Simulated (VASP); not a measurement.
# ZnCd3Te4 (P4/mmm) in VASP: a series of runs

Runs on ZnCd3Te4. Level: PBE. Tasks: single point.

All numbers are computed with VASP 6.6.1; they aren't measurements. Logs are shortened: lines on timing, memory, paths and dates and some standing lists are left out, and cuts for length are marked.

## 1. The cell of the first run

Symmetry: P4/mmm, No. 123, tetragonal system. Conventional cell: a = 4.300 Å, b = 4.300 Å, c = 12.163 Å, α = 90.00°, β = 90.00°, γ = 90.00°. Within 4.0 Å of Zn (site symmetry 4/mmm) lie 6 Te at 3.04 Å. Cd (site symmetry 4mm) has 6 Te at 3.04 Å within 4.0 Å. Within 4.0 Å of Cd (site symmetry 4/mmm) lie 6 Te at 3.04 Å. Within 4.0 Å of Te (site symmetry 4/mmm) lie 4 Zn at 3.04 Å and 2 Cd at 3.04 Å. Te (site symmetry 4mm) has 5 Cd at 3.04 Å and 1 Zn at 3.04 Å within 4.0 Å. Te (site symmetry 4/mmm) has 6 Cd at 3.04 Å within 4.0 Å.

## 2. Single point, PBE

File INCAR:

```
SYSTEM = ZnCd3Te4
PREC = Accurate ; ENCUT = 500
EDIFF = 1E-6 ; ISMEAR = 0
SIGMA = 0.1 ; LREAL = .FALSE.
LASPH = .TRUE. ; NELM = 120
ALGO = Normal ; ISIF = 2
LWAVE = .FALSE. ; LCHARG = .FALSE.
GGA = PE ; NBANDS = 46
GGA_COMPAT = .FALSE.
```

File KPOINTS:

```
regular mesh
0
G
  4 4 2
  0 0 0
```

File POSCAR:

```
ZnCd3Te4
1.0
    4.3002804000      0.0000000000      0.0000000000
    0.0000000000      4.3002804000      0.0000000000
    0.0000000000      0.0000000000     12.1630297300
Zn Cd Te
1 3 4
Direct
    0.5000000000      0.5000000000      0.5000000000
    0.0000000000      0.0000000000      0.7500000000
    0.0000000000      0.0000000000      0.2500000000
    0.5000000000      0.5000000000      0.0000000000
    0.0000000000      0.0000000000      0.5000000000
    0.5000000000      0.5000000000      0.2500000000
    0.0000000000      0.0000000000      0.0000000000
    0.5000000000      0.5000000000      0.7500000000
```

Potentials or basis: VASP PAW PBE potentials, release 64 (Zn, Cd, Te).

Started as:

```console
$ cat potpaw_PBE.64/Zn/POTCAR potpaw_PBE.64/Cd/POTCAR potpaw_PBE.64/Te/POTCAR > POTCAR
$ mpirun -np 1 vasp_std > vasp.out
```

OUTCAR:

```text
SYSTEM = ZnCd3Te4
   PREC = Accurate
   ENCUT = 500
   EDIFF = 1E-6
   ISMEAR = 0
   LREAL = .FALSE.
   LASPH = .TRUE.
   NELM = 120
   ISIF = 2
   GGA = PE

 ion  position               nearest neighbor table
   1  0.500  0.500  0.500-   5 3.04   5 3.04   5 3.04   5 3.04   8 3.04   6 3.04
   2  0.000  0.000  0.750-   8 3.04   8 3.04   8 3.04   8 3.04   5 3.04   7 3.04
   3  0.000  0.000  0.250-   6 3.04   6 3.04   6 3.04   6 3.04   7 3.04   5 3.04
   4  0.500  0.500  0.000-   7 3.04   7 3.04   7 3.04   7 3.04   8 3.04   6 3.04
   5  0.000  0.000  0.500-   1 3.04   1 3.04   1 3.04   1 3.04   3 3.04   2 3.04
   6  0.500  0.500  0.250-   3 3.04   3 3.04   3 3.04   3 3.04   4 3.04   1 3.04
   7  0.000  0.000  0.000-   4 3.04   4 3.04   4 3.04   4 3.04   2 3.04   3 3.04
   8  0.500  0.500  0.750-   2 3.04   2 3.04   2 3.04   2 3.04   4 3.04   1 3.04

  LATTYP: Found a simple tetragonal cell.
 ALAT       =     4.3002804000
 C/A-ratio  =     2.8284271254

  Lattice vectors:

 A1 = (   4.3002804000,   0.0000000000,   0.0000000000)
 A2 = (   0.0000000000,   4.3002804000,   0.0000000000)
 A3 = (   0.0000000000,   0.0000000000,  12.1630297300)

Analysis of symmetry for initial positions (statically):
=====================================================================
 Subroutine PRICEL returns:
 Original cell was already a primitive cell.

 Routine SETGRP: Setting up the symmetry group for a
 simple tetragonal supercell.

 Subroutine GETGRP returns: Found 16 space group operations
 (whereof 16 operations were pure point group operations)
 out of a pool of 16 trial point group operations.

The static configuration has the point symmetry D_4h.

Analysis of symmetry for dynamics (positions and initial velocities):
=====================================================================
 Subroutine PRICEL returns:
 Original cell was already a primitive cell.

 Routine SETGRP: Setting up the symmetry group for a
 simple tetragonal supercell.

 Subroutine GETGRP returns: Found 16 space group operations
 (whereof 16 operations were pure point group operations)
 out of a pool of 16 trial point group operations.

The dynamic configuration has the point symmetry D_4h.

 Subroutine INISYM returns: Found 16 space group operations
 (whereof 16 operations are pure point group operations),
 and found     1 'primitive' translations

----------------------------------------------------------------------------------------

                                     Primitive cell

  volume of cell :     224.9238

  direct lattice vectors                    reciprocal lattice vectors
     4.300280400  0.000000000  0.000000000     0.232542976  0.000000000  0.000000000
     0.000000000  4.300280400  0.000000000     0.000000000  0.232542976  0.000000000
     0.000000000  0.000000000 12.163029730     0.000000000  0.000000000  0.082216357

  length of vectors
     4.300280400  4.300280400 12.163029730     0.232542976  0.232542976  0.082216357

  position of ions in fractional coordinates (direct lattice)
     0.500000000  0.500000000  0.500000000
     0.000000000  0.000000000  0.750000000
     0.000000000  0.000000000  0.250000000
     0.500000000  0.500000000  0.000000000
     0.000000000  0.000000000  0.500000000
     0.500000000  0.500000000  0.250000000
     0.000000000  0.000000000  0.000000000
     0.500000000  0.500000000  0.750000000

  ion indices of the primitive-cell ions
   primitive index   ion index
                 1           1
                 2           2
                 3           3
                 4           4
                 5           5
                 6           6
                 7           7
                 8           8

----------------------------------------------------------------------------------------

 KPOINTS: regular mesh

Automatic generation of k-mesh.
 Grid dimensions read from file:
 generate k-points for:    4    4    2

 Generating k-lattice:

  Cartesian coordinates                     Fractional coordinates (reciprocal lattice)
     0.058135744  0.000000000  0.000000000     0.250000000  0.000000000  0.000000000
     0.000000000  0.058135744  0.000000000     0.000000000  0.250000000  0.000000000
     0.000000000  0.000000000  0.041108179     0.000000000  0.000000000  0.500000000

  Length of vectors
     0.058135744  0.058135744  0.041108179

  Shift w.r.t. Gamma in fractional coordinates (k-lattice)
     0.000000000  0.000000000  0.000000000

 Subroutine IBZKPT returns following result:
 ===========================================

 Found     12 irreducible k-points:

 Following reciprocal coordinates:
            Coordinates               Weight
  0.000000  0.000000  0.000000      1.000000
  0.250000  0.000000  0.000000      4.000000
  0.500000  0.000000  0.000000      2.000000
  0.250000  0.250000  0.000000      4.000000
  0.500000  0.250000  0.000000      4.000000
  0.500000  0.500000  0.000000      1.000000
  0.000000  0.000000  0.500000      1.000000
  0.250000  0.000000  0.500000      4.000000
  0.500000  0.000000  0.500000      2.000000
  0.250000  0.250000  0.500000      4.000000
  0.500000  0.250000  0.500000      4.000000
  0.500000  0.500000  0.500000      1.000000
   k-points           NKPTS =     12   k-points in BZ     NKDIM =     12   number of bands    NBANDS=     46
   number of dos      NEDOS =    301   number of ions     NIONS =      8
   total plane-waves  NPLWV =  92160
   dimension x,y,z NGX =    32 NGY =   32 NGZ =   90
   dimension x,y,z NGXF=    64 NGYF=   64 NGZF=  180
   ions per type =               1   3   4
   NGX,Y,Z   is equivalent  to a cutoff of  12.37, 12.37, 12.30 a.u.
   NGXF,Y,Z  is equivalent  to a cutoff of  24.74, 24.74, 24.60 a.u.
 SYSTEM =  ZnCd3Te4
   PREC   = accura    normal or accurate (medium, high low for compatibility)
   ISTART =      0    job   : 0-new  1-cont  2-samecut
   ICHARG =      2    charge: 1-file 2-atom 10-const
   ISPIN  =      1    spin polarized calculation?
   LNONCOLLINEAR =      F non collinear calculations
   LSORBIT =      F    spin-orbit coupling
   LASPH  =      T    aspherical Exc in radial PAW
   ENCUT  =  500.0 eV  36.75 Ry    6.06 a.u.   7.84  7.84 22.18*2*pi/ulx,y,z
   NELM   =    120;   NELMIN=  2; NELMDL= -5     # of ELM steps
   EDIFF  = 0.1E-05   stopping-criterion for ELM
   LREAL  =      F    real-space projection
   EDIFFG = 0.1E-04   stopping-criterion for IOM
   NSW    =      0    number of steps for IOM
   IBRION =     -1    ionic relax: 0-MD 1-quasi-New 2-CG
   NFREE  =      0    steps in history (QN), initial steepest desc. (CG)
   ISIF   =      2    stress and relaxation
   ISYM   =      2    0-nonsym 1-usesym 2-fastsym
   POTIM  = 0.5000    time-step for ionic-motion
   TEBEG  =    0.0;   TEEND  =   0.0 temperature during run
   PSTRESS=    0.0 pullay stress
   NELECT =      72.0000    total number of electrons
   NUPDOWN=      -1.0000    fix difference up-down
   EMIN   =  10.00;   EMAX   =-10.00  energy-range for DOS
   EFERMI =   0.00;   METHOD = LEGACY
   ISMEAR =     0;   SIGMA  =   0.10  broadening in eV -4-tet -1-fermi 0-gaus
   EFERMI_NEDOS =   21; number of points for ismear=-14 and -15
   IALGO  =     38    algorithm
   IMIX   =      4    mixing-type and parameters
     AMIX     =   0.40;   BMIX     =  1.00
     AMIX_MAG =   1.60;   BMIX_MAG =  1.00
  volume/ion in A,a.u.               =      28.12       189.73
  Fermi-wavevector in a.u.,A,eV,Ry     =   1.119886  2.116278 17.063680  1.254145
  Thomas-Fermi vector in A             =   2.256529
   LORBIT       =      0    0 simple, 1 ext, 2 COOP (PROOUT), +10 PAW based schemes
   GGA     = PE    functional components
   LHFCALC =     F    Hartree Fock is set to
   AEXX    =    0.0000 exact exchange contribution
   IVDW    =     0    specifies the selected vdW correction
   LEPSILON=     F    determine dielectric tensor
   LRPA    =     F    only Hartree local field effects (RPA)
 non-spin polarized calculation
 Gauss-broadening in eV      SIGMA  =   0.10
  energy-cutoff  :      500.00
  volume of cell :      224.92
 maximum number of plane-waves:      5772
 NGX is ok and might be reduce to    32
   NGX = 15   NGY = 15   NGZ = 45

 number of electron      72.0000005 magnetization

 Free energy of the ion-electron system (eV)
  ---------------------------------------------------
  ext. energy  EPLUGINS =         0.00000000
  ---------------------------------------------------
  free energy    TOTEN  =       -17.64900632 eV

  energy without entropy =      -17.62342819  energy(sigma->0) =      -17.63621725

 E-fermi :   3.8743     XC(G=0):  -9.6494

 val. band max:        3.8687118177   @ k =   0.5000   0.0000   0.0000
 cond. band min:       3.8971736853   @ k =   0.5000   0.0000   0.0000
 fundamental gap:      0.0284618676
 Fermi energy:         3.8743063284

 k-point     1 :       0.0000    0.0000    0.0000
  band No.  band energies     occupation
      1      -7.7045      2.00000
      2      -7.2078      2.00000
      3      -7.1340      2.00000
      4      -6.7475      2.00000
      5      -4.4978      2.00000
      6      -4.4874      2.00000
[... 38 lines left out ...]
     45       9.6343      0.00000
     46      10.9636      0.00000

 k-point     2 :       0.2500    0.0000    0.0000
  band No.  band energies     occupation
      1      -7.3863      2.00000
      2      -6.9468      2.00000
      3      -6.8984      2.00000
      4      -6.6296      2.00000
      5      -4.5477      2.00000
      6      -4.5440      2.00000
[... 38 lines left out ...]
     45       9.3660      0.00000
     46       9.4115      0.00000

 k-point     3 :       0.5000    0.0000    0.0000
  band No.  band energies     occupation
      1      -6.8043      2.00000
      2      -6.7647      2.00000
      3      -6.6167      2.00000
      4      -6.5332      2.00000
      5      -4.6253      2.00000
      6      -4.6198      2.00000
[... 430 lines left out ...]
     45      10.0115      0.00000
     46      10.0699      0.00000

 k-point    12 :       0.5000    0.5000    0.5000
  band No.  band energies     occupation
      1      -6.8619      2.00000
      2      -6.8307      2.00000
      3      -6.7773      2.00000
      4      -6.3796      2.00000
      5      -4.4834      2.00000
      6      -4.4834      2.00000
[... 38 lines left out ...]
     45      10.4768      0.00000
     46      10.7812      0.00000

------------------------ aborting loop because EDIFF is reached ----------------------------------------

  FORCE on cell =-STRESS in cart. coord.  units (eV):
  Direction    XX          YY          ZZ          XY          YZ          ZX
  --------------------------------------------------------------------------------------
  -------------------------------------------------------------------------------------
  Total       -0.0296755     -0.0296755     -1.4076791      0.0000000      0.0000000     -0.0000000
  in kB       -0.2113844     -0.2113844    -10.0271825      0.0000000      0.0000000     -0.0000000
  external PRESSURE =      -3.4833171 kB  Pullay stress =       0.0000000 kB

 VOLUME and BASIS-vectors are now :
 -----------------------------------------------------------------------------
  energy-cutoff  :      500.00
  volume of cell :      224.92
      direct lattice vectors                 reciprocal lattice vectors
     4.300280400  0.000000000  0.000000000     0.232542976  0.000000000  0.000000000
     0.000000000  4.300280400  0.000000000     0.000000000  0.232542976  0.000000000
     0.000000000  0.000000000 12.163029730     0.000000000  0.000000000  0.082216357

 POSITION                                       TOTAL-FORCE (eV/Angst)
 -----------------------------------------------------------------------------------
      2.15014      2.15014      6.08151        -0.000000      0.000000     -0.000000
      0.00000      0.00000      9.12227         0.000000     -0.000000     -0.068209
      0.00000      0.00000      3.04076         0.000000     -0.000000      0.068209
      2.15014      2.15014      0.00000        -0.000000      0.000000     -0.000000
      0.00000      0.00000      6.08151        -0.000000      0.000000     -0.000000
      2.15014      2.15014      3.04076        -0.000000      0.000000      0.307231
      0.00000      0.00000      0.00000        -0.000000      0.000000     -0.000000
      2.15014      2.15014      9.12227        -0.000000     -0.000000     -0.307231
 -----------------------------------------------------------------------------------
    total drift:                                0.000000     -0.000000     -0.000000

  FREE ENERGIE OF THE ION-ELECTRON SYSTEM (eV)
  ---------------------------------------------------
  free  energy   TOTEN  =       -17.6490063219 eV

  energy  without entropy=      -17.6234281875  energy(sigma->0) =      -17.63621725
```

Wall time 2.7 min (1 thread of AMD EPYC 7R13, shared host); peak memory 0.32 GiB.

What came out:

```yaml
Free_energy: -17.6490 eV
Pressure: -0.3 GPa
Largest_force: 0.307 eV/Å
Band_gap_on_the_k_mesh: zero (band 36 reaches 3.90 eV, above the bottom of band 37 at 2.32 eV)
```

Forces in eV/Å, atoms in the order of the input:
```
Zn   0.000  0.000  0.000
Cd   0.000  0.000 -0.068
Cd   0.000  0.000  0.068
Cd   0.000  0.000  0.000
Te   0.000  0.000  0.000
Te   0.000  0.000  0.307
Te   0.000  0.000  0.000
Te   0.000  0.000 -0.307
```

Levels at points of the mesh, in eV from the Fermi level:
```csv
k point,band 34,band 35,band 36,band 37,band 38,band 39
"(0.00, 0.00, 0.00)",-1.22,-0.38,-0.38,-0.38,0.25,1.34
"(0.50, 0.00, 0.00)",-0.05,-0.01,0.02,2.40,2.69,2.78
"(0.50, 0.50, 0.00)",-2.01,-2.01,-2.01,-1.55,-1.28,2.11
"(0.00, 0.00, 0.50)",-0.72,-0.72,-0.60,-0.60,-0.51,1.95
"(0.50, 0.00, 0.50)",-0.11,-0.09,-0.07,2.57,2.99,3.00
"(0.50, 0.50, 0.50)",-2.47,-2.35,-2.35,0.08,0.49,0.50
```

Caveat: the k points lie up to 0.37 Å⁻¹ apart; spin-orbit coupling is left out, which moves the levels of the heavy elements.

[end of part 1 of 2]
